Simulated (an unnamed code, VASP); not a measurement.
Li3Be2: VASP beside the unnamed code

Contents of INCAR:

```
SYSTEM = Li3Be2
PREC = Accurate ; ENCUT = 750
EDIFF = 1E-7 ; ISMEAR = 0
SIGMA = 0.1 ; LREAL = .FALSE.
LASPH = .TRUE. ; NELM = 120
ALGO = Normal ; ISIF = 3
LWAVE = .FALSE. ; LCHARG = .FALSE.
GGA = PE ; IBRION = 2
NSW = 90 ; EDIFFG = -0.04
GGA_COMPAT = .FALSE. ; NELMIN = 4
```

The input KPOINTS:

```
Automatic mesh
0
G
  4 4 4
  0 0 0
```

POSCAR

```
Li3Be2
1.0
    0.0000000000      3.6235316100      3.6235316100
    3.6235316100      0.0000000000      3.6235316100
    3.6235316100      3.6235316100      0.0000000000
Li Be
6 4
Direct
    0.1250000000      0.1250000000      0.1250000000
    0.1250000000      0.1250000000      0.6250000000
    0.1250000000      0.6250000000      0.1250000000
    0.6250000000      0.1250000000      0.1250000000
    0.7500000000      0.7500000000      0.7500000000
    0.5000000000      0.5000000000      0.5000000000
    0.6250000000      0.6250000000      0.6250000000
    0.6250000000      0.6250000000      0.1250000000
    0.6250000000      0.1250000000      0.6250000000
    0.1250000000      0.6250000000      0.6250000000
```

Input for the unnamed code:

```yaml
crystal:
  lattice:
    - [0.0, 3.62353161, 3.62353161]
    - [3.62353161, 0.0, 3.62353161]
    - [3.62353161, 3.62353161, 0.0]
  atoms:
    - { symbol: Li, position: [0.125, 0.125, 0.125] }
    - { symbol: Li, position: [0.125, 0.125, 0.625] }
    - { symbol: Li, position: [0.125, 0.625, 0.125] }
    - { symbol: Li, position: [0.625, 0.125, 0.125] }
    - { symbol: Li, position: [0.75, 0.75, 0.75] }
    - { symbol: Li, position: [0.5, 0.5, 0.5] }
    - { symbol: Be, position: [0.625, 0.625, 0.625] }
    - { symbol: Be, position: [0.625, 0.625, 0.125] }
    - { symbol: Be, position: [0.625, 0.125, 0.625] }
    - { symbol: Be, position: [0.125, 0.625, 0.625] }
basis:
  ecutwfc: 420
kpoints:
  mp_grid: { grid: [4, 4, 4] }
hamiltonian:
  xc: pbe
scf:
  occupations: { method: gaussian, width: 0.1 }
  lower_state_search: "off"
output:
  forces: true
  stress: true
  eigenvalues: true
relax:
  adjacent_minimum: "off"
  f_tol: 0.04
  max_steps: 70
  cell: { stress_tol: 0.4 }
```

Alike in both runs: task relaxation of cell and atoms; functional PBE; k mesh 4 × 4 × 4; occupations gaussian, width 0.1 eV; no spin polarisation.

|  | VASP | unnamed code |
| --- | --- | --- |
| version | VASP 6.6.1 | unnamed code |
| potentials or method | VASP PAW PBE potentials, release 64 (Li_sv, Be) | scalar-relativistic, plane waves, PAW |
| plane-wave cutoff (eV) | 750 | 420 |
| valence electrons in the cell | 26 | 26 |

VASP gave:

* gap on the k mesh at the Fermi level, each at its own relaxed structure (eV): none
* relaxed volume (Å³/atom): 17.74
* relaxed length of the cell vector where the two differ most in proportion (Å): 6.307

Which values does the unnamed code return?

gap on the k mesh at the Fermi level, each at its own relaxed structure (eV): none; relaxed volume (Å³/atom): 17.81; relaxed length of the cell vector where the two differ most in proportion (Å): 6.315.

A gap of «none» marks a metal or a gap that the smearing closes.

The k mesh is coarse, so the values compare programs but aren't converged. Noted on VASP's run: the volume moved by over 15 %.

Time and hardware:

|  | VASP | unnamed code |
| --- | --- | --- |
| wall time | not given | 18 s |
| run on | 1 core | 1 thread |
| processor | Intel Xeon 8481C | Arm Neoverse V1 |
| launch command | `mpirun -np 1 vasp_std > vasp.out` | `dft run input.yaml --threads 1 --pin off --max-ram 2048MiB --backend cpu --events-out ev --progress --plain --runs-dir out` |

Each run was timed once on a host shared with other jobs, which can slow it. The unnamed code's time covers its whole relaxation, of 9 steps. The unnamed code was a development build.
